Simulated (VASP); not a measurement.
# Ti (P-3m1) in VASP: notebook

Runs on Ti. Level: PBEsol. Tasks: single point.

Program: VASP 6.6.1. These are calculated values, not measurements. Logs are shortened: lines on timing, memory, paths and dates and some standing lists are left out, and cuts for length are marked.

### Step 1. The cell of the first run

It takes space group P-3m1 (No. 164, trigonal). Conventional cell: a = 2.900 Å, b = 2.900 Å, c = 4.591 Å, α = 90.00°, β = 90.00°, γ = 120.00°. Within 3.5 Å of Ti (site symmetry 3m) lie 12 Ti at 2.65 to 3.04 Å.

### Step 2. Single point, PBEsol (atoms displaced along a vibrational mode)

The input, INCAR:

```
PREC     = Accurate       # precision mode
ENCUT    = 520            # plane-wave cutoff, eV
EDIFF    = 1E-6           # SCF threshold, eV
ISMEAR   = 0              # smearing method
SIGMA    = 0.15           # smearing width, eV
LREAL    = False          # projectors in reciprocal space
LASPH    = True           # aspherical terms in the spheres
NELM     = 100            # most SCF steps
ALGO     = Fast           # electronic algorithm
ISIF     = 2              # what is computed and relaxed
LWAVE    = False          # write WAVECAR
LCHARG   = False          # write CHGCAR
GGA      = PS             # functional
NBANDS   = 19             # bands
```

The input, KPOINTS:

```
regular mesh
0
Gamma
  24 24 14
```

The input, POSCAR:

```
Ti
1.0
    2.9004352003      0.0000000000      0.0000000000
   -1.4502176001      2.5118505655      0.0000000000
    0.0000000000      0.0000000000      4.5909904468
Ti
2
Direct
    0.3333333333      0.6666666667      0.2238618493
    0.6666666667      0.3333333333      0.7761381507
```

Potentials or basis: VASP PAW PBE potentials, release 64 (Ti_sv).

The run is started by

```sh
$ cat potpaw_PBE.64/Ti_sv/POTCAR > POTCAR
$ mpirun -np 1 vasp_std > vasp.out
```

OUTCAR:

```text
PREC = Accurate
   ENCUT = 520
   EDIFF = 1E-6
   ISMEAR = 0
   LREAL = False
   LASPH = True
   NELM = 100
   ISIF = 2
   GGA = PS

 ion  position               nearest neighbor table
   1  0.333  0.667  0.224-   2 2.65   2 2.65   2 2.65
   2  0.667  0.333  0.776-   1 2.65   1 2.65   1 2.65

  LATTYP: Found a hexagonal cell.
 ALAT       =     2.9004352003
 C/A-ratio  =     1.5828626153

  Lattice vectors:

 A1 = (   2.9004352003,   0.0000000000,   0.0000000000)
 A2 = (  -1.4502176001,   2.5118505655,   0.0000000000)
 A3 = (   0.0000000000,   0.0000000000,   4.5909904468)

Analysis of symmetry for initial positions (statically):
=====================================================================
 Subroutine PRICEL returns:
 Original cell was already a primitive cell.

 Routine SETGRP: Setting up the symmetry group for a
 hexagonal supercell.

 Subroutine GETGRP returns: Found 12 space group operations
 (whereof 12 operations were pure point group operations)
 out of a pool of 24 trial point group operations.

The static configuration has the point symmetry D_3d.

Analysis of symmetry for dynamics (positions and initial velocities):
=====================================================================
 Subroutine PRICEL returns:
 Original cell was already a primitive cell.

 Routine SETGRP: Setting up the symmetry group for a
 hexagonal supercell.

 Subroutine GETGRP returns: Found 12 space group operations
 (whereof 12 operations were pure point group operations)
 out of a pool of 24 trial point group operations.

The dynamic configuration has the point symmetry D_3d.

 Subroutine INISYM returns: Found 12 space group operations
 (whereof 12 operations are pure point group operations),
 and found     1 'primitive' translations

----------------------------------------------------------------------------------------

                                     Primitive cell

  volume of cell :      33.4475

  direct lattice vectors                    reciprocal lattice vectors
     2.900435200  0.000000000  0.000000000     0.344775846  0.199056428  0.000000000
    -1.450217600  2.511850566  0.000000000     0.000000000  0.398112855  0.000000000
     0.000000000  0.000000000  4.590990447     0.000000000  0.000000000  0.217817922

  length of vectors
     2.900435200  2.900435200  4.590990447     0.398112855  0.398112855  0.217817922

  position of ions in fractional coordinates (direct lattice)
     0.333333333  0.666666667  0.223861849
     0.666666667  0.333333333  0.776138151

  ion indices of the primitive-cell ions
   primitive index   ion index
                 1           1
                 2           2

----------------------------------------------------------------------------------------

 KPOINTS: regular mesh

Automatic generation of k-mesh.
 Grid dimensions read from file:
 generate k-points for:   24   24   14

 Generating k-lattice:

  Cartesian coordinates                     Fractional coordinates (reciprocal lattice)
     0.014365660  0.008294018  0.000000000     0.041666667 -0.000000000  0.000000000
     0.000000000  0.016588036  0.000000000     0.000000000  0.041666667  0.000000000
     0.000000000  0.000000000  0.015558423     0.000000000  0.000000000  0.071428571

  Length of vectors
     0.016588036  0.016588036  0.015558423

  Shift w.r.t. Gamma in fractional coordinates (k-lattice)
     0.000000000  0.000000000  0.000000000

 Subroutine IBZKPT returns following result:
 ===========================================

 Found    776 irreducible k-points:

 Following reciprocal coordinates:
            Coordinates               Weight
  0.000000  0.000000  0.000000      1.000000
  0.041667  0.000000  0.000000      6.000000
  0.083333  0.000000  0.000000      6.000000
  0.125000 -0.000000  0.000000      6.000000
  0.166667  0.000000  0.000000      6.000000
  0.208333  0.000000  0.000000      6.000000
[... 16 lines left out ...]
  0.416667  0.041667  0.000000     12.000000
  0.458333  0.041667  0.000000     12.000000
 [... further k-points ...]
   k-points           NKPTS =    776   k-points in BZ     NKDIM =    776   number of bands    NBANDS=     19
   number of dos      NEDOS =    301   number of ions     NIONS =      2
   total plane-waves  NPLWV =  20736
   dimension x,y,z NGX =    24 NGY =   24 NGZ =   36
   dimension x,y,z NGXF=    48 NGYF=   48 NGZF=   72
   ions per type =               2
   NGX,Y,Z   is equivalent  to a cutoff of  13.76, 13.76, 13.04 a.u.
   NGXF,Y,Z  is equivalent  to a cutoff of  27.51, 27.51, 26.07 a.u.
 SYSTEM =  unknown system
   PREC   = accura    normal or accurate (medium, high low for compatibility)
   ISTART =      0    job   : 0-new  1-cont  2-samecut
   ICHARG =      2    charge: 1-file 2-atom 10-const
   ISPIN  =      1    spin polarized calculation?
   LNONCOLLINEAR =      F non collinear calculations
   LSORBIT =      F    spin-orbit coupling
   LASPH  =      T    aspherical Exc in radial PAW
   ENCUT  =  520.0 eV  38.22 Ry    6.18 a.u.   5.39  5.39  8.54*2*pi/ulx,y,z
   NELM   =    100;   NELMIN=  2; NELMDL= -5     # of ELM steps
   EDIFF  = 0.1E-05   stopping-criterion for ELM
   LREAL  =      F    real-space projection
   EDIFFG = 0.1E-04   stopping-criterion for IOM
   NSW    =      0    number of steps for IOM
   IBRION =     -1    ionic relax: 0-MD 1-quasi-New 2-CG
   NFREE  =      0    steps in history (QN), initial steepest desc. (CG)
   ISIF   =      2    stress and relaxation
   ISYM   =      2    0-nonsym 1-usesym 2-fastsym
   POTIM  = 0.5000    time-step for ionic-motion
   TEBEG  =    0.0;   TEEND  =   0.0 temperature during run
   PSTRESS=    0.0 pullay stress
   NELECT =      24.0000    total number of electrons
   NUPDOWN=      -1.0000    fix difference up-down
   EMIN   =  10.00;   EMAX   =-10.00  energy-range for DOS
   EFERMI =   0.00;   METHOD = LEGACY
   ISMEAR =     0;   SIGMA  =   0.15  broadening in eV -4-tet -1-fermi 0-gaus
   EFERMI_NEDOS =   21; number of points for ismear=-14 and -15
   IALGO  =     68    algorithm
   IMIX   =      4    mixing-type and parameters
     AMIX     =   0.40;   BMIX     =  1.00
     AMIX_MAG =   1.60;   BMIX_MAG =  1.00
  volume/ion in A,a.u.               =      16.72       112.86
  Fermi-wavevector in a.u.,A,eV,Ry     =   1.465629  2.769638 29.226255  2.148069
  Thomas-Fermi vector in A             =   2.581463
   LORBIT       =      0    0 simple, 1 ext, 2 COOP (PROOUT), +10 PAW based schemes
   GGA     = PS    functional components
   LHFCALC =     F    Hartree Fock is set to
   AEXX    =    0.0000 exact exchange contribution
   IVDW    =     0    specifies the selected vdW correction
   LEPSILON=     F    determine dielectric tensor
   LRPA    =     F    only Hartree local field effects (RPA)
 non-spin polarized calculation
 RMM-DIIS sequential band-by-band and
 Gauss-broadening in eV      SIGMA  =   0.15
  energy-cutoff  :      520.00
  volume of cell :       33.45
 maximum number of plane-waves:       929
 NGX is ok and might be reduce to    24

 number of electron      23.9999998 magnetization

 Free energy of the ion-electron system (eV)
  ---------------------------------------------------
  ext. energy  EPLUGINS =         0.00000000
  ---------------------------------------------------
  free energy    TOTEN  =       -16.55285865 eV

  energy without entropy =      -16.53055305  energy(sigma->0) =      -16.54170585

 E-fermi :   8.6378     XC(G=0): -11.7908

 val. band max:        8.6348821661   @ k =  -0.2500  -0.4167   0.4286
 cond. band min:       8.6471022834   @ k =   0.1250   0.0417   0.5000
 fundamental gap:      0.0122201174
 Fermi energy:         8.6377681669

 k-point     1 :       0.0000    0.0000    0.0000
  band No.  band energies     occupation
      1     -47.9842      2.00000
      2     -47.7705      2.00000
      3     -24.7575      2.00000
      4     -23.9844      2.00000
      5     -23.9844      2.00000
      6     -23.8567      2.00000
[... 11 lines left out ...]
     18      10.5557      0.00000
     19      12.0355      0.00000

 k-point     2 :       0.0417    0.0000    0.0000
  band No.  band energies     occupation
      1     -47.9819      2.00000
      2     -47.7699      2.00000
      3     -24.7533      2.00000
      4     -23.9969      2.00000
      5     -23.9877      2.00000
      6     -23.8556      2.00000
[... 11 lines left out ...]
     18      10.5454      0.00000
     19      12.0517      0.00000

 k-point     3 :       0.0833    0.0000    0.0000
  band No.  band energies     occupation
      1     -47.9753      2.00000
      2     -47.7680      2.00000
      3     -24.7409      2.00000
      4     -24.0311      2.00000
      5     -23.9973      2.00000
      6     -23.8654      2.00000
[... 11 lines left out ...]
     18      10.5286      0.00000
     19      12.1278      0.00000

 k-point     4 :       0.1250   -0.0000    0.0000
  band No.  band energies     occupation
      1     -47.9646      2.00000
      2     -47.7653      2.00000
      3     -24.7211      2.00000
      4     -24.0816      2.00000
      5     -24.0123      2.00000
      6     -23.9068      2.00000
[... 11 lines left out ...]
     18      10.5442      0.00000
     19      12.1606      0.00000

 k-point     5 :       0.1667    0.0000    0.0000
  band No.  band energies     occupation
      1     -47.9504      2.00000
      2     -47.7619      2.00000
      3     -24.6949      2.00000
      4     -24.1439      2.00000
      5     -24.0313      2.00000
      6     -23.9599      2.00000
[... 11 lines left out ...]
     18      10.6346      0.00000
     19      12.2297      0.00000
[... 334 lines left out ...]
      2     -47.7521      2.00000
      3     -24.5614      2.00000
      4     -24.4511      2.00000
      5     -24.1993      2.00000
      6     -24.1245      2.00000
[... 11 lines left out ...]
     18      11.9182      0.00000
     19      12.4355      0.00000

 k-point    22 :       0.3750    0.0417    0.0000
  band No.  band energies     occupation
      1     -47.8478      2.00000
      2     -47.7533      2.00000
      3     -24.5545      2.00000
      4     -24.4943      2.00000
      5     -24.2119      2.00000
      6     -24.1433      2.00000
[... 11 lines left out ...]
     18      12.2747      0.00000
     19      12.4621      0.00000

 k-point    23 :       0.4167    0.0417    0.0000
  band No.  band energies     occupation
      1     -47.8345      2.00000
      2     -47.7555      2.00000
      3     -24.5647      2.00000
      4     -24.5144      2.00000
      5     -24.2099      2.00000
      6     -24.1573      2.00000
[... 11 lines left out ...]
     18      12.4516      0.00000
     19      12.7300      0.00000

 k-point    24 :       0.4583    0.0417    0.0000
  band No.  band energies     occupation
      1     -47.8270      2.00000
      2     -47.7572      2.00000
      3     -24.5765      2.00000
      4     -24.5202      2.00000
      5     -24.2027      2.00000
      6     -24.1661      2.00000
[... 11 lines left out ...]
     18      12.4883      0.00000
     19      13.1526      0.00000

 [... further k-points ...]

------------------------ aborting loop because EDIFF is reached ----------------------------------------

  FORCE on cell =-STRESS in cart. coord.  units (eV):
  Direction    XX          YY          ZZ          XY          YZ          ZX
  --------------------------------------------------------------------------------------
  -------------------------------------------------------------------------------------
  Total        0.2856139      0.2856139      0.8908293      0.0000000     -0.0000000      0.0000000
  in kB       13.6812767     13.6812767     42.6718747      0.0000000     -0.0000000      0.0000000
  external PRESSURE =      23.3448094 kB  Pullay stress =       0.0000000 kB

 VOLUME and BASIS-vectors are now :
 -----------------------------------------------------------------------------
  energy-cutoff  :      520.00
  volume of cell :       33.45
      direct lattice vectors                 reciprocal lattice vectors
     2.900435200  0.000000000  0.000000000     0.344775846  0.199056428  0.000000000
    -1.450217600  2.511850566  0.000000000     0.000000000  0.398112855  0.000000000
     0.000000000  0.000000000  4.590990447     0.000000000  0.000000000  0.217817922

 POSITION                                       TOTAL-FORCE (eV/Angst)
 -----------------------------------------------------------------------------------
     -0.00000      1.67457      1.02775        -0.000000      0.000000      1.343802
      1.45022      0.83728      3.56324         0.000000     -0.000000     -1.343802
 -----------------------------------------------------------------------------------
    total drift:                               -0.000000      0.000000     -0.000000

  FREE ENERGIE OF THE ION-ELECTRON SYSTEM (eV)
  ---------------------------------------------------
  free  energy   TOTEN  =       -16.5528586538 eV

  energy  without entropy=      -16.5305530519  energy(sigma->0) =      -16.54170585
```

It took 9.2 min on 1 thread of Intel Xeon 6975P-C (Granite Rapids), shared host; peak memory 0.49 GiB.

Results:

```yaml
Free_energy: -16.5529 eV
Pressure: 2.3 GPa
Largest_force: 1.344 eV/Å
Band_gap_on_the_k_mesh: zero (bands 12 and 13 overlap by 1.08 eV)
```

Forces in eV/Å, atoms in the order of the input:
```
Ti   0.000  0.000  1.344
Ti   0.000  0.000 -1.344
```

Caveat: the cell differs from its parent crystal (atoms displaced along a vibrational mode); the PAW data sets were made with another functional, which shifts forces and pressure a little.

### Step 3. Single point, PBEsol (atoms displaced along a vibrational mode)

The input, INCAR:

```
  PREC = Accurate
  ENCUT = 520
  EDIFF = 1E-6
  ISMEAR = 0
  SIGMA = 0.15
  LREAL = F
  LASPH = T
  NELM = 80
  ALGO = Fast
  ISIF = 2
  LWAVE = F
  LCHARG = F
  GGA = PS
  NBANDS = 19
```

KPOINTS is that of step 2.

The input, POSCAR:

```
Ti
1.0
    2.9004352003      0.0000000000      0.0000000000
   -1.4502176001      2.5118505655      0.0000000000
    0.0000000000      0.0000000000      4.5909904468
Ti
2
Direct
    0.3333333333      0.6666666667      0.2696036130
    0.6666666667      0.3333333333      0.7303963870
```

Potentials or basis: VASP PAW PBE potentials, release 64 (Ti_sv).

The run is started by

```sh
$ cat potpaw_PBE.64/Ti_sv/POTCAR > POTCAR
$ mpirun -np 1 vasp_std > vasp.out
```

It took 8.7 min on 1 thread of Intel Xeon 6975P-C (Granite Rapids), shared host; peak memory 0.49 GiB.

The run converged. Its results:

| Property | Result |
| --- | --- |
| Free energy | -16.6197 eV |
| Pressure | 1.3 GPa |
| Largest force | 0.897 eV/Å |
| Band gap on the k mesh | zero (bands 12 and 13 overlap by 1.09 eV) |

Forces on the atoms (eV/Å):
```
Ti   0.000  0.000 -0.897
Ti   0.000  0.000  0.897
```

Stress tensor (GPa, compression positive):
```
0.78 0.00 0.00
0.00 0.78 0.00
0.00 0.00 2.46
```

Levels at points of the mesh, in eV from the Fermi level:
| k point | band 9 | band 10 | band 11 | band 12 | band 13 | band 14 | band 15 | band 16 |
| --- | --- | --- | --- | --- | --- | --- | --- | --- |
| (0.00, 0.00, 0.00) | -6.30 | -2.86 | 0.46 | 0.70 | 0.70 | 1.08 | 1.08 | 1.48 |
| (0.50, 0.00, 0.00) | -2.42 | -2.42 | -1.91 | -0.59 | 0.39 | 0.62 | 1.31 | 3.47 |
| (0.00, 0.00, 0.50) | -4.45 | -4.34 | -0.55 | 0.58 | 0.58 | 0.62 | 0.62 | 0.76 |
| (0.50, 0.00, 0.50) | -2.78 | -2.59 | -1.16 | -0.60 | 1.33 | 1.42 | 1.49 | 2.19 |

Caveat: the cell differs from its parent crystal (atoms displaced along a vibrational mode); the PAW data sets were made with another functional, which shifts forces and pressure a little.
